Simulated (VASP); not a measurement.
The system is MgF2.

```
Mg F
1.0
     0.00000    2.46134    2.46134
     2.40990    0.00000    2.46134
     2.40990    2.46134    0.00000
Mg F
1 2
Cartesian
  0.0000 0.0000 0.0000
  1.2049 1.2307 1.2307
  3.6148 3.6920 3.6920
```

This cell differs from its parent crystal: uniaxial x strain -2.1%.

Base run:

- Program: VASP 6.6.1
- Functional: r2SCAN
- Potentials or basis: VASP PAW PBE potentials, release 64 (Mg, F)
- Cutoff: 520 eV
- k mesh: 10 × 10 × 10
- Occupations: gaussian, width 0.01 eV
- Spin: no spin polarisation

Its results: band gap on the k mesh 7.32 eV (least direct gap 7.97 eV); pressure 1.2 GPa.

The run is repeated on the same cell with these changes: functional from r2SCAN to PBE; occupations from gaussian, width 0.01 eV to fermi-dirac, width 0.02 eV. What comes out?

Band gap on the k mesh 6.48 eV (least direct gap 7.12 eV); pressure 7.1 GPa.

Caveats: the PAW data sets were made with another functional, which shifts forces and pressure a little (at least some runs); the cell stands under pressure (at least some runs).

A k mesh can miss the band edges.

Wall times with 3 atoms in the input: PBE single point, 60 s; r2SCAN single point, 4.3 min. They ran on one MPI rank of Intel Xeon Platinum 8259CL (Skylake/Cascade Lake). Launch command: `mpirun -np 1 vasp_std > vasp.out`. The times give a sense of scale, and aren't a controlled comparison. The hosts were shared with other jobs, which can slow a run.
